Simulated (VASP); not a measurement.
# Zn3Sn2O7 (Cmc2_1) in VASP: electric field gradients with r2SCAN

Aim: the electric field gradients of Zn3Sn2O7 with r2SCAN.

Everything below comes from runs of VASP 6.6.1. Logs are shortened: lines on timing, memory, paths and dates and some standing lists are left out, and cuts for length are marked.

**1. The cell of the first run**

The structure is orthorhombic, space group Cmc2_1 (No. 36). Conventional cell: a = 19.061 Å, b = 5.430 Å, c = 5.389 Å, α = 90.00°, β = 90.00°, γ = 90.00°. Zn (site symmetry m) has 4 O at 2.02 to 2.14 Å within 2.7 Å. Within 2.7 Å of Zn (site symmetry 1) lie 5 O at 2.02 to 2.66 Å. Sn (site symmetry 1) has 6 O at 2.06 to 2.16 Å within 2.7 Å. Within 2.7 Å of O (site symmetry 1) lie 3 Zn at 2.02 to 2.07 Å and 1 Sn at 2.11 Å. Within 2.7 Å of O (site symmetry 1) lie 1 Zn at 2.03 Å and 2 Sn at 2.06 to 2.11 Å. O (site symmetry 1) has 2 Zn at 2.02 to 2.66 Å and 2 Sn at 2.07 to 2.12 Å within 2.7 Å. Within 3.6 Å of O (site symmetry m) lie 4 Zn at 2.09 to 3.51 Å and 4 Sn at 2.16 to 3.56 Å and 12 O at 2.87 to 3.28 Å.

**2. Electric field gradients, r2SCAN**

The input, POSCAR:

```
Zn3Sn2O7
1.0
    9.5306880000     -2.7147920000      0.0000000000
    9.5306880000      2.7147920000      0.0000000000
    0.0000000000      0.0000000000      5.3885310000
Zn Sn O
6 4 14
Direct
    0.7436490000      0.2563510000      0.7723810000
    0.2563510000      0.7436490000      0.2723810000
    0.5772460000      0.0151940000      0.7084180000
    0.4227540000      0.9848060000      0.2084180000
    0.9848060000      0.4227540000      0.7084180000
    0.0151940000      0.5772460000      0.2084180000
    0.3569700000      0.8507150000      0.7448260000
    0.6430300000      0.1492850000      0.2448260000
    0.8507150000      0.3569700000      0.2448260000
    0.1492850000      0.6430300000      0.7448260000
    0.9282100000      0.6599570000      0.8346750000
    0.0717900000      0.3400430000      0.3346750000
    0.6599570000      0.9282100000      0.3346750000
    0.3400430000      0.0717900000      0.8346750000
    0.2805770000      0.4488330000      0.4172500000
    0.7194230000      0.5511670000      0.9172500000
    0.4488330000      0.2805770000      0.9172500000
    0.5511670000      0.7194230000      0.4172500000
    0.8420670000      0.0077700000      0.5740530000
    0.1579330000      0.9922300000      0.0740530000
    0.3784620000      0.6215380000      0.6491740000
    0.6215380000      0.3784620000      0.1491740000
    0.9922300000      0.1579330000      0.5740530000
    0.0077700000      0.8420670000      0.0740530000
```

The input, INCAR.step1:

```
PREC     = Accurate       # precision mode
ENCUT    = 520            # plane-wave cutoff, eV
ISMEAR   = -1             # smearing method
SIGMA    = 0.02           # smearing width, eV
LREAL    = Auto         
LASPH    = T              # aspherical terms in the spheres
NELM     = 60             # most SCF steps
NBANDS   = 124            # bands
GGA      = PE             # functional
ALGO     = Normal         # electronic algorithm
EDIFF    = 1E-4           # SCF threshold, eV
LWAVE    = T              # write WAVECAR
LCHARG   = F              # write CHGCAR
LUSENCCL = F
```

The input, INCAR.step2:

```
PREC     = Accurate       # precision mode
ENCUT    = 520            # plane-wave cutoff, eV
EDIFF    = 1E-8           # SCF threshold, eV
ISMEAR   = -1             # smearing method
SIGMA    = 0.02           # smearing width, eV
LREAL    = Auto         
LASPH    = T              # aspherical terms in the spheres
NELM     = 60             # most SCF steps
ALGO     = Normal         # electronic algorithm
ISIF     = 2              # what is computed and relaxed
LWAVE    = F              # write WAVECAR
LCHARG   = F              # write CHGCAR
METAGGA  = R2SCAN         # meta-GGA
LMIXTAU  = T            
LEFG     = T            
NBANDS   = 124            # bands
ISTART   = 1            
LUSENCCL = F
```

The input, KPOINTS:

```
regular mesh
0
Gamma
  4 4 4
```

Potentials or basis: VASP PAW PBE potentials, release 64 (Zn, Sn_d, O).

Run with:

```
$ cat potpaw_PBE.64/Zn/POTCAR potpaw_PBE.64/Sn_d/POTCAR potpaw_PBE.64/O/POTCAR > POTCAR
$ cp INCAR.step1 INCAR
$ mpirun -np 1 vasp_std > vasp.out
$ cp INCAR.step2 INCAR
$ mpirun -np 1 vasp_std > vasp.out
```

OUTCAR:

```text
PREC = Accurate
   ENCUT = 520
   EDIFF = 1E-8
   ISMEAR = -1
   LREAL = Auto
   LASPH = T
   NELM = 60
   ISIF = 2
   METAGGA = R2SCAN
   ISTART = 1

 ion  position               nearest neighbor table
   1  0.744  0.256  0.772-  19 2.02  23 2.02  21 2.09  22 2.14   8 3.22   9 3.22   7 3.32  10 3.32

   2  0.256  0.744  0.272-  20 2.02  24 2.02  22 2.09  21 2.14   7 3.22  10 3.22   9 3.32   8 3.32

   3  0.577  0.015  0.708-  14 2.02  17 2.03  11 2.03  13 2.07   8 3.15  10 3.20
   4  0.423  0.985  0.208-  13 2.02  18 2.03  12 2.03  14 2.07   7 3.15   9 3.20
   5  0.985  0.423  0.708-  11 2.02  16 2.03  14 2.03  12 2.07   9 3.15   7 3.20
   6  0.015  0.577  0.208-  12 2.02  15 2.03  13 2.03  11 2.07  10 3.15   8 3.20
   7  0.357  0.851  0.745-  18 2.06  20 2.07  14 2.11  16 2.11  23 2.12  21 2.16   4 3.15   5 3.20
                             2 3.22   1 3.32
   8  0.643  0.149  0.245-  17 2.06  19 2.07  13 2.11  15 2.11  24 2.12  22 2.16   3 3.15   6 3.20
                             1 3.22   2 3.32
   9  0.851  0.357  0.245-  16 2.06  23 2.07  12 2.11  18 2.11  20 2.12  22 2.16   5 3.15   4 3.20
                             1 3.22   2 3.32
  10  0.149  0.643  0.745-  15 2.06  24 2.07  11 2.11  17 2.11  19 2.12  21 2.16   6 3.15   3 3.20
                             2 3.22   1 3.32
  11  0.928  0.660  0.835-   5 2.02   3 2.03   6 2.07  10 2.11
  12  0.072  0.340  0.335-   6 2.02   4 2.03   5 2.07   9 2.11
  13  0.660  0.928  0.335-   4 2.02   6 2.03   3 2.07   8 2.11
  14  0.340  0.072  0.835-   3 2.02   5 2.03   4 2.07   7 2.11
  15  0.281  0.449  0.417-   6 2.03  10 2.06   8 2.11
  16  0.719  0.551  0.917-   5 2.03   9 2.06   7 2.11
  17  0.449  0.281  0.917-   3 2.03   8 2.06  10 2.11
  18  0.551  0.719  0.417-   4 2.03   7 2.06   9 2.11
  19  0.842  0.008  0.574-   1 2.02   8 2.07  10 2.12
  20  0.158  0.992  0.074-   2 2.02   7 2.07   9 2.12
  21  0.378  0.622  0.649-   1 2.09   2 2.14   7 2.16  10 2.16
  22  0.622  0.378  0.149-   2 2.09   1 2.14   8 2.16   9 2.16
  23  0.992  0.158  0.574-   1 2.02   9 2.07   7 2.12
  24  0.008  0.842  0.074-   2 2.02  10 2.07   8 2.12

  LATTYP: Found a base centered orthorhombic cell.
 ALAT       =     5.4295840000
 B/A-ratio  =     3.5106512764
 C/A-ratio  =     0.9924390156

  Lattice vectors:

 A1 = (  -9.5306880000,  -2.7147920000,   0.0000000000)
 A2 = (   9.5306880000,  -2.7147920000,   0.0000000000)
 A3 = (   0.0000000000,   0.0000000000,   5.3885310000)

Analysis of symmetry for initial positions (statically):
=====================================================================
 Subroutine PRICEL returns:
 Original cell was already a primitive cell.

 Routine SETGRP: Setting up the symmetry group for a
 base centered orthorhombic supercell.

 Subroutine GETGRP returns: Found  4 space group operations
 (whereof  2 operations were pure point group operations)
 out of a pool of  8 trial point group operations.

The static configuration has the point symmetry C_1h.
 The point group associated with its full space group is C_2v.

Analysis of symmetry for dynamics (positions and initial velocities):
=====================================================================
 Subroutine PRICEL returns:
 Original cell was already a primitive cell.

 Routine SETGRP: Setting up the symmetry group for a
 base centered orthorhombic supercell.

 Subroutine GETGRP returns: Found  4 space group operations
 (whereof  2 operations were pure point group operations)
 out of a pool of  8 trial point group operations.

The dynamic configuration has the point symmetry C_1h.
 The point group associated with its full space group is C_2v.

 Subroutine INISYM returns: Found  4 space group operations
 (whereof  2 operations are pure point group operations),
 and found     1 'primitive' translations

----------------------------------------------------------------------------------------

                                     Primitive cell

  volume of cell :     278.8439

  direct lattice vectors                    reciprocal lattice vectors
     9.530688000 -2.714792000  0.000000000     0.052462110 -0.184176173  0.000000000
     9.530688000  2.714792000  0.000000000     0.052462110  0.184176173 -0.000000000
[... 131 lines left out ...]
   ISIF   =      2    stress and relaxation
   ISYM   =      2    0-nonsym 1-usesym 2-fastsym
   POTIM  = 0.5000    time-step for ionic-motion
   TEBEG  =    0.0;   TEEND  =   0.0 temperature during run
   PSTRESS=    0.0 pullay stress
   NELECT =     212.0000    total number of electrons
   NUPDOWN=      -1.0000    fix difference up-down
   EMIN   =  10.00;   EMAX   =-10.00  energy-range for DOS
   EFERMI =   0.00;   METHOD = LEGACY
   ISMEAR =    -1;   SIGMA  =   0.02  broadening in eV -4-tet -1-fermi 0-gaus
   EFERMI_NEDOS =   21; number of points for ismear=-14 and -15
   IALGO  =     38    algorithm
   IMIX   =      4    mixing-type and parameters
     AMIX     =   0.40;   BMIX     =  1.00
     AMIX_MAG =   1.60;   BMIX_MAG =  1.00
  volume/ion in A,a.u.               =      11.62        78.41
  Fermi-wavevector in a.u.,A,eV,Ry     =   1.494169  2.823570 30.375564  2.232541
  Thomas-Fermi vector in A             =   2.606476
   LORBIT       =      0    0 simple, 1 ext, 2 COOP (PROOUT), +10 PAW based schemes
   METAGGA = R2SCAN    functional components
   LHFCALC =     F    Hartree Fock is set to
   AEXX    =    0.0000 exact exchange contribution
   IVDW    =     0    specifies the selected vdW correction
   LEPSILON=     F    determine dielectric tensor
   LRPA    =     F    only Hartree local field effects (RPA)
 non-spin polarized calculation
  energy-cutoff  :      520.00
  volume of cell :      278.84
 maximum number of plane-waves:      7540
 NGX is ok and might be reduce to    80

 number of electron     211.9999978 magnetization

 Free energy of the ion-electron system (eV)
  ---------------------------------------------------
  ext. energy  EPLUGINS =         0.00000000
  ---------------------------------------------------
  free energy    TOTEN  =      -276.64880840 eV

  energy without entropy =     -276.64880840  energy(sigma->0) =     -276.64880840

 E-fermi :   3.7196     XC(G=0): -12.1231

 val. band max:        3.3178389977   @ k =   0.0000   0.0000   0.0000
 cond. band min:       4.8588993715   @ k =   0.0000   0.0000   0.0000
 fundamental gap:      1.5410603738
 Fermi energy:         3.7195989828

 k-point     1 :       0.0000    0.0000    0.0000
  band No.  band energies     occupation
      1     -17.9907      2.00000
      2     -17.9751      2.00000
      3     -17.8624      2.00000
      4     -17.7123      2.00000
      5     -17.6449      2.00000
      6     -17.4187      2.00000
[... 2530 lines left out ...]
    117      12.0012      0.00000
    118      12.0012      0.00000
 [bands above 118 left out]

------------------------ aborting loop because EDIFF is reached ----------------------------------------

  FORCE on cell =-STRESS in cart. coord.  units (eV):
  Direction    XX          YY          ZZ          XY          YZ          ZX
  --------------------------------------------------------------------------------------
  -------------------------------------------------------------------------------------
  Total      -12.5255734    -13.2741623    -12.6453709      0.0000000      0.0000000      0.0000000
  in kB      -71.9692547    -76.2704857    -72.6575850      0.0000000      0.0000000      0.0000000
  external PRESSURE =     -73.6324418 kB  Pullay stress =       0.0000000 kB

 VOLUME and BASIS-vectors are now :
 -----------------------------------------------------------------------------
  energy-cutoff  :      520.00
  volume of cell :      278.84
      direct lattice vectors                 reciprocal lattice vectors
     9.530688000 -2.714792000  0.000000000     0.052462110 -0.184176173  0.000000000
     9.530688000  2.714792000  0.000000000     0.052462110  0.184176173 -0.000000000
     0.000000000  0.000000000  5.388531000    -0.000000000  0.000000000  0.185579335

 POSITION                                       TOTAL-FORCE (eV/Angst)
 -----------------------------------------------------------------------------------
      9.53069     -1.32291      4.16200         0.000000     -0.041087     -0.131989
      9.53069      1.32291      1.46773         0.000000      0.041087     -0.131989
      5.64636     -1.52585      3.81733        -0.055378      0.010478      0.081027
     13.41502      1.52585      1.12307         0.055378     -0.010478      0.081027
     13.41502     -1.52585      3.81733         0.055378      0.010478      0.081027
      5.64636      1.52585      1.12307        -0.055378     -0.010478      0.081027
[... 16 lines left out ...]
     10.96184     -2.26494      3.09330         0.004483     -0.041684     -0.043284
      8.09953      2.26494      0.39904        -0.004483      0.041684     -0.043284
 -----------------------------------------------------------------------------------
    total drift:                                0.000000     -0.000000      0.060767

  FREE ENERGIE OF THE ION-ELECTRON SYSTEM (eV)
  ---------------------------------------------------
  free  energy   TOTEN  =      -276.6488084029 eV

  energy  without entropy=     -276.6488084029  energy(sigma->0) =     -276.64880840

 Electric field gradients (V/A^2)
---------------------------------------------------------------------
 ion       V_xx      V_yy      V_zz      V_xy      V_xz      V_yz
---------------------------------------------------------------------
   1       1.253    -1.644     0.391     0.000     0.000   -43.836
   2       1.253    -1.644     0.391     0.000    -0.000    43.836
   3       4.338    -2.391    -1.947     3.252    -5.072   -26.998
   4       4.338    -2.391    -1.947     3.252     5.072    26.998
   5       4.338    -2.391    -1.947    -3.252     5.072   -26.998
   6       4.338    -2.391    -1.947    -3.252    -5.072    26.998
[... 16 lines left out ...]
  23     -40.609    23.630    16.979   -36.199   -31.849   -56.411
  24     -40.609    23.630    16.979   -36.199    31.849    56.411
---------------------------------------------------------------------

 Electric field gradients after diagonalization (V/A^2)
 (convention: |V_zz| > |V_xx| > |V_yy|)
----------------------------------------------------------------------
 ion       V_xx      V_yy      V_zz     asymmetry (V_yy - V_xx)/ V_zz
----------------------------------------------------------------------
   1      43.221     1.253   -44.474       0.944
   2      43.221     1.253   -44.474       0.944
   3      26.404     2.812   -29.216       0.808
   4      26.404     2.812   -29.216       0.808
   5      26.404     2.812   -29.216       0.808
   6      26.404     2.812   -29.216       0.808
[... 16 lines left out ...]
  23      77.020     9.508   -86.528       0.780
  24      77.020     9.508   -86.528       0.780
----------------------------------------------------------------------

           NMR quadrupolar parameters

 Cq : quadrupolar parameter    Cq=e*Q*V_zz/h
 eta: asymmetry parameters     (V_yy - V_xx)/ V_zz
 Q  : nuclear electric quadrupole moment in mb (millibarn)
----------------------------------------------------------------------
 ion       Cq(MHz)       eta       Q (mb)
----------------------------------------------------------------------
   1      -0.108       0.944       1.000
   2      -0.108       0.944       1.000
   3      -0.071       0.808       1.000
   4      -0.071       0.808       1.000
   5      -0.071       0.808       1.000
   6      -0.071       0.808       1.000
[... 16 lines left out ...]
  23      -0.209       0.780       1.000
  24      -0.209       0.780       1.000
----------------------------------------------------------------------
```

Run time: 16 min. Hardware: 1 × NVIDIA H100 80GB with 1 thread of AMD EPYC 7R13 (Zen 3), shared host; peak memory 1.9 GiB.

What came out:

| Property | Result |
| --- | --- |
| Free energy | -276.6488 eV |
| Pressure | -7.4 GPa |
| Largest force | 0.139 eV/Å |
| Band gap on the k mesh | 1.54 eV |
| Largest electric field gradient by atom | Zn -44.5, -29.2 (each value once); Sn -55.4; O -32.9, -89.5, -86.5, +45.6 (each value once) V/Å² |

Forces on the atoms (eV/Å):
```
Zn   0.000 -0.041 -0.132
Zn   0.000  0.041 -0.132
Zn  -0.055  0.010  0.081
Zn   0.055 -0.010  0.081
Zn   0.055  0.010  0.081
Zn  -0.055 -0.010  0.081
Sn   0.082  0.000 -0.001
Sn  -0.082  0.000 -0.001
Sn   0.082  0.000 -0.001
Sn  -0.082  0.000 -0.001
O    0.136  0.004 -0.029
O   -0.136 -0.004 -0.029
O    0.136 -0.004 -0.029
O   -0.136  0.004 -0.029
O    0.080 -0.046  0.036
O   -0.080  0.046  0.036
O    0.080  0.046  0.036
O   -0.080 -0.046  0.036
O   -0.004 -0.042 -0.043
O    0.004  0.042 -0.043
O    0.000  0.061  0.044
O    0.000 -0.061  0.044
O    0.004 -0.042 -0.043
O   -0.004  0.042 -0.043
```

Levels at points of the mesh, in eV from the valence-band top:
```csv
k point,band 104,band 105,band 106,band 107,band 108,band 109
"(0.00, 0.00, 0.00)",-0.23,-0.15,0.00,1.54,4.44,5.24
"(0.50, 0.00, 0.00)",-0.27,-0.22,-0.15,4.38,4.42,5.12
"(0.50, 0.50, 0.00)",-0.25,-0.17,-0.11,2.78,3.07,5.99
"(0.00, 0.00, 0.50)",-0.21,-0.18,-0.18,4.20,4.20,5.59
"(0.50, 0.00, 0.50)",-0.34,-0.19,-0.19,5.17,5.17,5.82
"(0.50, 0.50, 0.50)",-0.30,-0.17,-0.17,4.51,4.51,4.98
```

Electric field gradients, principal values (V/Å²):
| atom | least | middle | greatest (by size) |
| --- | --- | --- | --- |
| 1 Zn | 1.253 | 43.221 | -44.474 |
| 2 Zn | 1.253 | 43.221 | -44.474 |
| 3 Zn | 2.812 | 26.404 | -29.216 |
| 4 Zn | 2.812 | 26.404 | -29.216 |
| 5 Zn | 2.812 | 26.404 | -29.216 |
| 6 Zn | 2.812 | 26.404 | -29.216 |
| 7 Sn | 0.487 | 54.907 | -55.394 |
| 8 Sn | 0.487 | 54.907 | -55.394 |
| 9 Sn | 0.487 | 54.907 | -55.394 |
| 10 Sn | 0.487 | 54.907 | -55.394 |
| 11 O | 2.415 | 30.509 | -32.924 |
| 12 O | 2.415 | 30.509 | -32.924 |
| 13 O | 2.415 | 30.509 | -32.924 |
| 14 O | 2.415 | 30.509 | -32.924 |
| 15 O | 19.951 | 69.534 | -89.485 |
| 16 O | 19.951 | 69.534 | -89.485 |
| 17 O | 19.951 | 69.534 | -89.485 |
| 18 O | 19.951 | 69.534 | -89.485 |
| 19 O | 9.508 | 77.020 | -86.528 |
| 20 O | 9.508 | 77.020 | -86.528 |
| 21 O | -5.993 | -39.599 | 45.592 |
| 22 O | -5.993 | -39.599 | 45.592 |
| 23 O | 9.508 | 77.020 | -86.528 |
| 24 O | 9.508 | 77.020 | -86.528 |

Caveat: the cell stands under tension; without QUAD_EFG the Cq values of the log hold for a quadrupole moment of 1 mb, not for the nuclei; the PAW data sets were made with another functional, which shifts forces and pressure a little; spin-orbit coupling is left out, which moves the levels of the heavy elements.
